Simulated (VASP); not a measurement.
# Ti2O3 (Pn-3m) in VASP: a series of runs, part 2 of 2

VASP 6.6.1. Earlier steps stand in the parts before.

## 4. Single point, PBE

This run uses another cell than the first one, of 10.42 Å³/atom.

INCAR reads:

```
PREC     = Accurate       # precision mode
ENCUT    = 600            # plane-wave cutoff, eV
EDIFF    = 1E-6           # SCF threshold, eV
ISMEAR   = -1             # smearing method
SIGMA    = 0.06122561905347299 # smearing width, eV
LREAL    = F              # projectors in reciprocal space
LASPH    = T              # aspherical terms in the spheres
NELM     = 120            # most SCF steps
ALGO     = Normal         # electronic algorithm
ISIF     = 2              # what is computed and relaxed
LWAVE    = F              # write WAVECAR
LCHARG   = F              # write CHGCAR
GGA      = PE             # functional
NBANDS   = 53             # bands
GGA_COMPAT= F
```

KPOINTS reads:

```
Automatic mesh
0
Gamma
  8 8 8
```

POSCAR reads:

```
Ti2O3
1.0
    4.7053777222      0.0000000000      0.0000000000
    0.0000000000      4.7053777222      0.0000000000
    0.0000000000      0.0000000000      4.7053777222
Ti O
4 6
Direct
    0.2500000000      0.2500000000      0.2500000000
    0.7500000000      0.7500000000      0.2500000000
    0.7500000000      0.2500000000      0.7500000000
    0.2500000000      0.7500000000      0.7500000000
    0.5000000000      0.0000000000      0.0000000000
    0.0000000000      0.5000000000      0.0000000000
    0.0000000000      0.0000000000      0.5000000000
    0.5000000000      0.5000000000      0.0000000000
    0.5000000000      0.0000000000      0.5000000000
    0.0000000000      0.5000000000      0.5000000000
```

Potentials or basis: VASP PAW PBE potentials, release 64 (Ti_sv, O).

Launch:

```
$ cat potpaw_PBE.64/Ti_sv/POTCAR potpaw_PBE.64/O/POTCAR > POTCAR
$ mpirun -np 1 vasp_std > vasp.out
```

OUTCAR:

```text
PREC = Accurate
   ENCUT = 600
   EDIFF = 1E-6
   ISMEAR = -1
   LREAL = F
   LASPH = T
   NELM = 120
   ISIF = 2
   GGA = PE

 ion  position               nearest neighbor table
   1  0.250  0.250  0.250-   5 2.04   6 2.04   7 2.04   8 2.04   9 2.04  10 2.04
   2  0.750  0.750  0.250-   5 2.04   6 2.04   7 2.04   8 2.04   9 2.04  10 2.04
   3  0.750  0.250  0.750-   5 2.04   6 2.04   7 2.04   8 2.04   9 2.04  10 2.04
   4  0.250  0.750  0.750-   5 2.04   6 2.04   7 2.04   8 2.04   9 2.04  10 2.04
   5  0.500  0.000  0.000-   1 2.04   2 2.04   3 2.04   4 2.04
   6  0.000  0.500  0.000-   1 2.04   2 2.04   3 2.04   4 2.04
   7  0.000  0.000  0.500-   1 2.04   2 2.04   3 2.04   4 2.04
   8  0.500  0.500  0.000-   1 2.04   2 2.04   3 2.04   4 2.04
   9  0.500  0.000  0.500-   1 2.04   2 2.04   3 2.04   4 2.04
  10  0.000  0.500  0.500-   1 2.04   2 2.04   3 2.04   4 2.04

  LATTYP: Found a simple cubic cell.
 ALAT       =     4.7053777222

  Lattice vectors:

 A1 = (   4.7053777222,   0.0000000000,   0.0000000000)
 A2 = (   0.0000000000,   4.7053777222,   0.0000000000)
 A3 = (   0.0000000000,   0.0000000000,   4.7053777222)

Analysis of symmetry for initial positions (statically):
=====================================================================
 Subroutine PRICEL returns:
 Original cell was already a primitive cell.

 Routine SETGRP: Setting up the symmetry group for a
 simple cubic supercell.

 Subroutine GETGRP returns: Found 48 space group operations
 (whereof 24 operations were pure point group operations)
 out of a pool of 48 trial point group operations.

The static configuration has the point symmetry T_d .
 The point group associated with its full space group is O_h .

Analysis of symmetry for dynamics (positions and initial velocities):
=====================================================================
 Subroutine PRICEL returns:
 Original cell was already a primitive cell.

 Routine SETGRP: Setting up the symmetry group for a
 simple cubic supercell.

 Subroutine GETGRP returns: Found 48 space group operations
 (whereof 24 operations were pure point group operations)
 out of a pool of 48 trial point group operations.

The dynamic configuration has the point symmetry T_d .
 The point group associated with its full space group is O_h .

 Subroutine INISYM returns: Found 48 space group operations
 (whereof 24 operations are pure point group operations),
 and found     1 'primitive' translations

----------------------------------------------------------------------------------------

                                     Primitive cell

  volume of cell :     104.1798

  direct lattice vectors                    reciprocal lattice vectors
     4.705377722  0.000000000  0.000000000     0.212522790  0.000000000  0.000000000
     0.000000000  4.705377722  0.000000000     0.000000000  0.212522790  0.000000000
     0.000000000  0.000000000  4.705377722     0.000000000  0.000000000  0.212522790

  length of vectors
     4.705377722  4.705377722  4.705377722     0.212522790  0.212522790  0.212522790

  position of ions in fractional coordinates (direct lattice)
     0.250000000  0.250000000  0.250000000
[... 73 lines left out ...]
  0.375000  0.375000  0.125000     24.000000
  0.500000  0.375000  0.125000     24.000000
 [... further k-points ...]
   k-points           NKPTS =     35   k-points in BZ     NKDIM =     35   number of bands    NBANDS=     53
   number of dos      NEDOS =    301   number of ions     NIONS =     10
   total plane-waves  NPLWV =  64000
   dimension x,y,z NGX =    40 NGY =   40 NGZ =   40
   dimension x,y,z NGXF=    80 NGYF=   80 NGZF=   80
   ions per type =               4   6
   NGX,Y,Z   is equivalent  to a cutoff of  14.13, 14.13, 14.13 a.u.
   NGXF,Y,Z  is equivalent  to a cutoff of  28.26, 28.26, 28.26 a.u.
 SYSTEM =  unknown system
   PREC   = accura    normal or accurate (medium, high low for compatibility)
   ISTART =      0    job   : 0-new  1-cont  2-samecut
   ICHARG =      2    charge: 1-file 2-atom 10-const
   ISPIN  =      1    spin polarized calculation?
   LNONCOLLINEAR =      F non collinear calculations
   LSORBIT =      F    spin-orbit coupling
   LASPH  =      T    aspherical Exc in radial PAW
   ENCUT  =  600.0 eV  44.10 Ry    6.64 a.u.   9.40  9.40  9.40*2*pi/ulx,y,z
   NELM   =    120;   NELMIN=  2; NELMDL= -5     # of ELM steps
   EDIFF  = 0.1E-05   stopping-criterion for ELM
   LREAL  =      F    real-space projection
   EDIFFG = 0.1E-04   stopping-criterion for IOM
   NSW    =      0    number of steps for IOM
   IBRION =     -1    ionic relax: 0-MD 1-quasi-New 2-CG
   NFREE  =      0    steps in history (QN), initial steepest desc. (CG)
   ISIF   =      2    stress and relaxation
   ISYM   =      2    0-nonsym 1-usesym 2-fastsym
   POTIM  = 0.5000    time-step for ionic-motion
   TEBEG  =    0.0;   TEEND  =   0.0 temperature during run
   PSTRESS=    0.0 pullay stress
   NELECT =      84.0000    total number of electrons
   NUPDOWN=      -1.0000    fix difference up-down
   EMIN   =  10.00;   EMAX   =-10.00  energy-range for DOS
   EFERMI =   0.00;   METHOD = LEGACY
   ISMEAR =    -1;   SIGMA  =   0.06  broadening in eV -4-tet -1-fermi 0-gaus
   EFERMI_NEDOS =   21; number of points for ismear=-14 and -15
   IALGO  =     38    algorithm
   IMIX   =      4    mixing-type and parameters
     AMIX     =   0.40;   BMIX     =  1.00
     AMIX_MAG =   1.60;   BMIX_MAG =  1.00
  volume/ion in A,a.u.               =      10.42        70.30
  Fermi-wavevector in a.u.,A,eV,Ry     =   1.523726  2.879424 31.589187  2.321740
  Thomas-Fermi vector in A             =   2.632130
   LORBIT       =      0    0 simple, 1 ext, 2 COOP (PROOUT), +10 PAW based schemes
   GGA     = PE    functional components
   LHFCALC =     F    Hartree Fock is set to
   AEXX    =    0.0000 exact exchange contribution
   IVDW    =     0    specifies the selected vdW correction
   LEPSILON=     F    determine dielectric tensor
   LRPA    =     F    only Hartree local field effects (RPA)
 non-spin polarized calculation
  energy-cutoff  :      600.00
  volume of cell :      104.18
 maximum number of plane-waves:      3514
 NGX is ok and might be reduce to    40
   NGX = 19   NGY = 19   NGZ = 19

 number of electron      84.0000032 magnetization

 Free energy of the ion-electron system (eV)
  ---------------------------------------------------
  ext. energy  EPLUGINS =         0.00000000
  ---------------------------------------------------
  free energy    TOTEN  =       -86.65662677 eV

  energy without entropy =      -86.60893096  energy(sigma->0) =      -86.63277886

 E-fermi :   8.7684     XC(G=0): -11.8079

 val. band max:        8.7629658805   @ k =   0.1250   0.1250   0.0000
 cond. band min:       8.7991169356   @ k =   0.5000   0.3750   0.2500
 fundamental gap:      0.0361510551
 Fermi energy:         8.7683788529

 k-point     1 :       0.0000    0.0000    0.0000
  band No.  band energies     occupation
      1     -49.8666      2.00000
      2     -49.8267      2.00000
      3     -49.8267      2.00000
      4     -49.8267      2.00000
      5     -26.4248      2.00000
      6     -26.4248      2.00000
[... 1333 lines left out ...]
     52       9.9780      0.00000
     53      11.1947      0.00000

 [... further k-points ...]

------------------------ aborting loop because EDIFF is reached ----------------------------------------

  FORCE on cell =-STRESS in cart. coord.  units (eV):
  Direction    XX          YY          ZZ          XY          YZ          ZX
  --------------------------------------------------------------------------------------
  -------------------------------------------------------------------------------------
  Total        6.2822545      6.2822545      6.2822545     -0.0000000     -0.0000000     -0.0000000
  in kB       96.6145710     96.6145710     96.6145710     -0.0000000     -0.0000000     -0.0000000
  external PRESSURE =      96.6145710 kB  Pullay stress =       0.0000000 kB

 VOLUME and BASIS-vectors are now :
 -----------------------------------------------------------------------------
  energy-cutoff  :      600.00
  volume of cell :      104.18
      direct lattice vectors                 reciprocal lattice vectors
     4.705377722  0.000000000  0.000000000     0.212522790  0.000000000  0.000000000
     0.000000000  4.705377722  0.000000000     0.000000000  0.212522790  0.000000000
     0.000000000  0.000000000  4.705377722     0.000000000  0.000000000  0.212522790

 POSITION                                       TOTAL-FORCE (eV/Angst)
 -----------------------------------------------------------------------------------
      1.17634      1.17634      1.17634        -0.000000      0.000000     -0.000000
      3.52903      3.52903      1.17634         0.000000      0.000000      0.000000
      3.52903      1.17634      3.52903         0.000000      0.000000     -0.000000
      1.17634      3.52903      3.52903         0.000000     -0.000000      0.000000
      2.35269      0.00000      0.00000        -0.000000     -0.000000     -0.000000
      0.00000      2.35269      0.00000        -0.000000     -0.000000     -0.000000
      0.00000      0.00000      2.35269        -0.000000     -0.000000     -0.000000
      2.35269      2.35269      0.00000        -0.000000     -0.000000     -0.000000
      2.35269      0.00000      2.35269        -0.000000     -0.000000     -0.000000
      0.00000      2.35269      2.35269        -0.000000     -0.000000     -0.000000
 -----------------------------------------------------------------------------------
    total drift:                               -0.000000      0.000000     -0.000000

  FREE ENERGIE OF THE ION-ELECTRON SYSTEM (eV)
  ---------------------------------------------------
  free  energy   TOTEN  =       -86.6566267658 eV

  energy  without entropy=      -86.6089309620  energy(sigma->0) =      -86.63277886
```

Wall time 9.3 min (1 thread of Oxide Virtual Turin-like, shared host); peak memory 0.31 GiB.

What came out:

```yaml
Free_energy: -86.6566 eV
Pressure: 9.7 GPa
Band_gap_on_the_k_mesh: zero (bands 42 and 43 overlap by 0.30 eV)
```

Caveat: the cell stands under pressure; semilocal functionals often make such compounds metallic where correlation or magnetic order opens a gap, which also shifts bond lengths.

## 5. Single point, PBE

This run uses another cell than the first one, of 10.42 Å³/atom.

INCAR reads:

```
SYSTEM = Ti2O3
PREC     = Accurate       ! precision mode
ENCUT    = 600            ! plane-wave cutoff, eV
EDIFF    = 1E-6           ! SCF threshold, eV
ISMEAR   = -1             ! smearing method
SIGMA    = 0.06122561905347299 ! smearing width, eV
LREAL    = .False.        ! projectors in reciprocal space
LASPH    = .True.         ! aspherical terms in the spheres
NELM     = 120            ! most SCF steps
ALGO     = Normal         ! electronic algorithm
ISIF     = 2              ! what is computed and relaxed
LWAVE    = .False.        ! write WAVECAR
LCHARG   = .True.         ! write CHGCAR
GGA      = PE             ! functional
LELF     = .True.         ! ELF
LVHAR    = .True.       
NBANDS   = 53             ! bands
GGA_COMPAT= .False.
```

KPOINTS reads:

```
regular mesh
0
Gamma
  8 8 8
  0 0 0
```

POSCAR is that of step 4.

Launch:

```
$ cat potpaw_PBE.64/Ti_sv/POTCAR potpaw_PBE.64/O/POTCAR > POTCAR
$ mpirun -np 1 vasp_std > vasp.out
```

It took 7.1 min on 1 thread of Oxide Virtual Turin-like, shared host; peak memory 0.3 GiB.

Results (log left out):

- Free energy: -86.6566 eV
- Pressure: 9.7 GPa
- Band gap on the k mesh: zero (bands 42 and 43 overlap by 0.30 eV)

Levels at points of the mesh, in eV from the Fermi level:
```tsv
k point	band 40	band 41	band 42	band 43	band 44	band 45
(0.00, 0.00, 0.00)	-2.17	-2.17	-0.17	-0.17	-0.17	0.07
(0.50, 0.00, 0.00)	-2.34	-1.29	-1.29	0.44	0.44	0.45
(0.50, 0.50, 0.00)	-3.01	-0.54	-0.54	0.13	0.13	0.30
(0.50, 0.50, 0.50)	-4.36	-1.23	0.11	0.11	0.11	0.38
```

Caveat: the cell stands under pressure; semilocal functionals often make such compounds metallic where correlation or magnetic order opens a gap, which also shifts bond lengths.

The gap in the log of VASP goes by the Fermi energy; the results here count the filled bands.